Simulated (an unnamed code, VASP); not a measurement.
**One calculation of NaI, two programs**

```
CELL_PARAMETERS angstrom
-2.52695 2.52695 3.57771
2.52695 -2.52695 3.57771
2.52695 2.52695 -3.57771
ATOMIC_POSITIONS crystal
Na 0.25000 0.75000 0.50000
I 0.00000 0.00000 0.00000
```

Alike in both runs: task relaxation of cell and atoms; functional PBE; k mesh 6 × 6 × 6; occupations gaussian, width 0.02 eV; no spin polarisation.

|  | VASP | unnamed code |
| --- | --- | --- |
| version | VASP 6.6.1 | unnamed code |
| potentials or method | VASP PAW PBE potentials, release 64 (Na_pv, I), cutoff 600 eV | scalar-relativistic, plane waves, PAW |
| valence electrons in the cell | 14 | 26 |

The unnamed code gave:

- gap on the k mesh at the Fermi level, each at its own relaxed structure (eV): 3.78
- relaxed volume (Å³/atom): 45.69
- relaxed cell length with the largest relative difference (Å): 5.057

Q: Which values does VASP return?

A: gap on the k mesh at the Fermi level, each at its own relaxed structure (eV): 3.77; relaxed volume (Å³/atom): 45.99; relaxed cell length with the largest relative difference (Å): 5.068.

VASP's potentials hold 14 valence electrons a cell and the unnamed code's 26, so a difference there can come from the potentials and not from the codes.

Neither program's run includes spin-orbit coupling.
